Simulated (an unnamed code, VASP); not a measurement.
## LaAg in VASP and in the unnamed code

```
CELL_PARAMETERS angstrom
3.76000 -0.03760 -0.03760
-0.03760 3.76000 -0.03760
-0.03760 -0.03760 3.76000
ATOMIC_POSITIONS crystal
La 0.50000 0.50000 0.50000
Ag 0.00000 0.00000 0.00000
```

Change from the starting cell: equal xy, yz and zx shear strains of -2 %.

Alike in both runs: task electric field gradients; functional PBEsol; k mesh 9 × 9 × 9; occupations fermi-dirac, width 0.08 eV; no spin polarisation.

```csv
,VASP,unnamed code
version,VASP 6.6.1,unnamed code
potentials or method,"VASP PAW PBE potentials, release 64 (La, Ag)","PAW with the unnamed code's default frozen-core files, scalar-relativistic"
plane-wave cutoff (eV),520,420
valence electrons in the cell,22,30
```

VASP gave:

```
pressure (GPa)                                                : -0.3
traceless stress, the component that is largest in VASP (GPa) : 0.52
size of Vzz on the site where it differs most (V/Å²)          : 10.1
```

Q: Estimate the unnamed code's values.

A: Pressure (GPa): -0.2; traceless stress, the component that is largest in VASP (GPa): 0.51; size of Vzz on the site where it differs most (V/Å²): 15.5.

VASP's potentials were made for PBE, not for PBEsol. VASP's potentials hold 22 valence electrons a cell and the unnamed code's 30, so a difference there can come from the potentials and not from the codes.

Spin-orbit coupling is off throughout.

How long it took:

- unnamed code: 7 s of wall time on 1 thread of an Arm Neoverse V2, started by `dft run input.yaml --threads 1 --pin off --max-ram 3072MiB --backend cpu --events-out ev --progress --plain --runs-dir out`.

Each run was timed once on a shared host, so it is rough. A run may also have computed things that aren't shown. The unnamed code was a development build.
